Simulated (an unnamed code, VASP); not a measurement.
One calculation of F, two programs

```
F
1.0
    10.00000    0.00000    0.00000
     0.00000   10.50000    0.00000
     0.00000    0.00000   11.00000
F
2
Direct
  0.50000 0.50000 0.43656
  0.50000 0.50000 0.56344
```

Alike in both runs: functional r2SCAN; dispersion rVV10; k mesh 1 × 1 × 1; occupations gaussian, width 0.01 eV; no spin polarisation.

The unnamed code relaxed the structure, and its values are those at the end. VASP's run is a single point on that final structure, the one shown.

|  | VASP | unnamed code |
| --- | --- | --- |
| version | VASP 6.6.1 | unnamed code |
| potentials or method | VASP PAW PBE potentials, release 64 (F) | scalar-relativistic, plane waves, PAW |
| plane-wave cutoff (eV) | 580 | 500 |
| valence electrons in the cell | 14 | 14 |

The unnamed code gave:

* gap on the k mesh at the Fermi level (eV): 4.77
* rms of the force components (eV/Å): 0.000

Task: What did VASP give for the same quantities?

Result: gap on the k mesh at the Fermi level (eV): 4.68; rms of the force components (eV/Å): 0.331.

VASP's potentials were made for PBE, not for r2SCAN. One of these differences is far larger than is usual between the two programs; its cause wasn't traced. The unnamed code's warnings: stress scf threshold loose, xc potential rough in thin density.

Time and hardware:

- unnamed code: 231 s of wall time on 2 threads of an Intel Xeon Platinum 8375C (Ice Lake), started by `dft run input.yaml --threads 2 --pin off --max-ram 5120MiB --backend cpu --events-out ev --progress --plain --runs-dir out`.

Each time is that of a single run on a host shared with other jobs, which can slow it. The unnamed code's time covers its whole relaxation, of 6 steps. The unnamed code was a development build.
